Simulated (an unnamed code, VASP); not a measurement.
# Ga: VASP beside the unnamed code

Contents of INCAR:

```
PREC = Accurate
ENCUT = 520
EDIFF = 1E-6
ISMEAR = -1
SIGMA = 0.08
LREAL = F
LASPH = T
NELM = 80
ALGO = Normal
ISIF = 2
LWAVE = F
LCHARG = T
LELF = T
LVHAR = T
NBANDS = 20
```

KPOINTS

```
regular mesh
0
Gamma
  12 12 10
```

File POSCAR:

```
Ga
1.0
    1.4402681632     -4.0377172988      0.0000000000
    1.4402681632      4.0377172988      0.0000000000
    0.0000000000      0.0000000000      3.1487241912
Ga
2
Direct
    0.8670000000      0.1330000000      0.2500000000
    0.1330000000      0.8670000000      0.7500000000
```

Input for the unnamed code:

```yaml
crystal:
  lattice:
    - [1.4402681632, -4.0377172988, 0.0]
    - [1.4402681632, 4.0377172988, 0.0]
    - [0.0, 0.0, 3.1487241912]
  atoms:
    - { symbol: Ga, position: [0.867, 0.133, 0.25] }
    - { symbol: Ga, position: [0.133, 0.867, 0.75] }
kpoints:
  mp_grid: { grid: [12, 12, 10] }
  band_path:
    path:
      - [0.0, 0.0, 0.0]
      - [-0.5, 0.5, 0.0]
      - [-0.2818093587, 0.7181906413, 0.0]
      - [0.2818093587, 0.2818093587, 0.0]
      - [0.0, 0.0, 0.0]
      - [0.0, 0.0, 0.5]
      - [0.2818093587, 0.2818093587, 0.5]
      - [-0.2818093587, 0.7181906413, 0.5]
      - [-0.5, 0.5, 0.5]
    npoints: 5
scf:
  occupations: { method: fermi_dirac, width: 0.08 }
hamiltonian:
  xc: lda
  pseudopotentials: { kind: all_electron, lapw: { basis_error: 0.001 } }
output:
  forces: true
  stress: true
  eigenvalues: true
```

Change from the starting cell: volume scaled by 0.98.

Alike in both runs: task single point; functional LDA; k mesh 12 × 12 × 10; occupations fermi-dirac, width 0.08 eV; no spin polarisation.

|  | VASP | unnamed code |
| --- | --- | --- |
| version | VASP 6.6.1 | unnamed code |
| potentials or method | VASP PAW LDA potentials, release 64 (Ga_d), cutoff 520 eV | all-electron LAPW, scalar-relativistic |

VASP gave:

| Quantity | Value |
| --- | --- |
| pressure (GPa) | -2.9 |
| traceless stress, the component that is largest in VASP (GPa) | -2.22 |
| rms of the force components (eV/Å) | 0.111 |

What did the unnamed code give for the same quantities?

Pressure (GPa): -2.9; traceless stress, the component that is largest in VASP (GPa): -2.22; rms of the force components (eV/Å): 0.109.

LDA's correlation is that of Perdew and Zunger in VASP and of Perdew and Wang (1992) in the unnamed code. Atom by atom the forces differ by 0.002 eV/Å (rms over components). The unnamed code ran all-electron here, and VASP with PAW potentials.

Cost of the runs:

|  | VASP | unnamed code |
| --- | --- | --- |
| wall time | not given | 46 s |
| run on | 1 core | 1 thread |
| processor | Intel Xeon Platinum 8259CL (Skylake/Cascade Lake) | Intel Xeon Platinum 8488C (Sapphire Rapids) |
| launch command | `mpirun -np 1 vasp_std > vasp.out` | `dft run input.yaml --threads 1 --pin off --max-ram 3072MiB --backend cpu --events-out ev --progress --plain --runs-dir out` |

Each time is that of a single run on a shared host, so it is rough. A run may also have computed things that aren't shown. The unnamed code was a development build. These times show the scale of the cost.
